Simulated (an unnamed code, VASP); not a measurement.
## Two plane-wave programs on WC

```xyz
2
Lattice="2.9065 0.0000 0.0000 -1.4532 2.5171 0.0000 0.0000 0.0000 2.8366" Properties=species:S:1:pos:R:3 pbc="T T T"
W     0.0000    0.0000    0.0000
C     1.4533    0.8390    1.4183
```

Alike in both runs: task single point; functional b88 exchange, pbe correlation; k mesh 10 × 10 × 9; occupations fermi-dirac, width 0.05 eV; no spin polarisation.

|  | VASP | unnamed code |
| --- | --- | --- |
| version | VASP 6.6.1 | unnamed code |
| potentials or method | VASP PAW PBE potentials, release 64 (W_sv, C_h) | unnamed-code PAW |
| plane-wave cutoff (eV) | 1300 | 420 |
| valence electrons in the cell | 18 | 18 |

VASP gave:

* gap on the k mesh at the Fermi level (eV): none
* pressure (GPa): 6.9
* traceless stress, the component that is largest in VASP (GPa): -0.47

Q: Which values does the unnamed code return?

A: gap on the k mesh at the Fermi level (eV): none; pressure (GPa): 5.8; traceless stress, the component that is largest in VASP (GPa): -0.67.

VASP's potentials were made for PBE, not for b88 exchange, pbe correlation. A gap of «none» marks a metal or a gap that the smearing closes. The functional is the same, so the differences come from potentials, cutoffs and numerics.

Neither program's run includes spin-orbit coupling.

Cost of the runs:

|  | VASP | unnamed code |
| --- | --- | --- |
| wall time | not given | 0.92 s |
| run on | 1 core | 2 threads |
| processor | AMD EPYC 7R43 (Zen 3) | Arm Neoverse V2 |
| launch command | `mpirun -np 1 vasp_std > vasp.out` | `dft run input.yaml --threads 2 --pin off --max-ram 5120MiB --backend cpu --events-out ev --progress --plain --runs-dir out` |

Each run was timed once on a host shared with other jobs, which can slow it. A time includes anything else that the run computed. The unnamed code was a development build.
